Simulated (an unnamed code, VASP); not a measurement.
# Si5O in VASP and in the unnamed code

Contents of INCAR:

```
ALGO = Normal
EDIFF = 1E-7
EDIFFG = -0.01
ENCUT = 600
GGA = PE
IBRION = 2
ISIF = 3
ISMEAR = 0
LASPH = T
LCHARG = F
LREAL = F
LWAVE = F
NELM = 60
NSW = 100
PREC = Accurate
SIGMA = 0.1
```

File KPOINTS:

```
k-points
0
Gamma
  12 12 6
```

Contents of POSCAR:

```
Si5O
1.0
    4.8833593215      0.0000000000      0.0000000000
   -2.4416796608      4.2291132282      0.0000000000
    0.0000000000      0.0000000000      5.8179068751
Si O
5 1
Direct
    0.0000000000      0.0000000000      0.7835442031
    0.0000000000      0.0000000000      0.2164557969
    0.5000000000      0.0000000000      0.0000000000
    0.0000000000      0.5000000000      0.0000000000
    0.5000000000      0.5000000000      0.0000000000
    0.0000000000      0.0000000000      0.5000000000
```

Input for the unnamed code:

```yaml
crystal:
  lattice:
    - [4.8833593215, 0.0, 0.0]
    - [-2.4416796608, 4.2291132282, 0.0]
    - [0.0, 0.0, 5.8179068751]
  atoms:
    - { symbol: Si, position: [0.0, 0.0, 0.7835442031] }
    - { symbol: Si, position: [0.0, 0.0, 0.2164557969] }
    - { symbol: Si, position: [0.5, 0.0, 0.0] }
    - { symbol: Si, position: [0.0, 0.5, 0.0] }
    - { symbol: Si, position: [0.5, 0.5, 0.0] }
    - { symbol: O, position: [0.0, 0.0, 0.5] }
basis:
  ecutwfc: 420
kpoints:
  mp_grid: { grid: [12, 12, 6] }
hamiltonian:
  xc: pbe
scf:
  occupations: { method: gaussian, width: 0.1 }
output:
  forces: true
  stress: true
  eigenvalues: true
relax:
  adjacent_minimum: "off"
  f_tol: 0.01
  max_steps: 80
  cell: { stress_tol: 0.05 }
```

Alike in both runs: task relaxation of cell and atoms; functional PBE; k mesh 12 × 12 × 6; occupations gaussian, width 0.1 eV; no spin polarisation.

|  | VASP | unnamed code |
| --- | --- | --- |
| version | VASP 6.6.1 | unnamed code |
| potentials or method | VASP PAW PBE potentials, release 64 (Si, O) | scalar-relativistic, plane waves, PAW |
| plane-wave cutoff (eV) | 600 | 420 |
| valence electrons in the cell | 26 | 26 |

VASP gave:

```
gap on the k mesh at the Fermi level, each at its own relaxed structure (eV)  : none
relaxed volume (Å³/atom)                                                      : 19.95
relaxed length of the cell vector where the two differ most in proportion (Å) : 4.872
```

**Question.** What did the unnamed code give for the same quantities?

**Answer.** gap on the k mesh at the Fermi level, each at its own relaxed structure (eV): none; relaxed volume (Å³/atom): 19.98; relaxed length of the cell vector where the two differ most in proportion (Å): 4.875.

A gap of «none» marks a metal or a gap that the smearing closes.

Cost of the runs:

|  | VASP | unnamed code |
| --- | --- | --- |
| wall time | not given | 94 s |
| run on | 1 core | 1 thread |
| processor | Intel Xeon 6975P-C (Granite Rapids) | Intel Xeon at 2.5 GHz (Skylake/Cascade Lake) |
| launch command | `mpirun -np 1 vasp_std > vasp.out` | `dft run input.yaml --threads 1 --pin off --max-ram 2560MiB --backend cpu --events-out ev --progress --plain --runs-dir out` |

Each time is that of a single run on a host shared with other jobs, which can slow it. The unnamed code's time covers its whole relaxation, of 4 steps. The unnamed code was a development build.
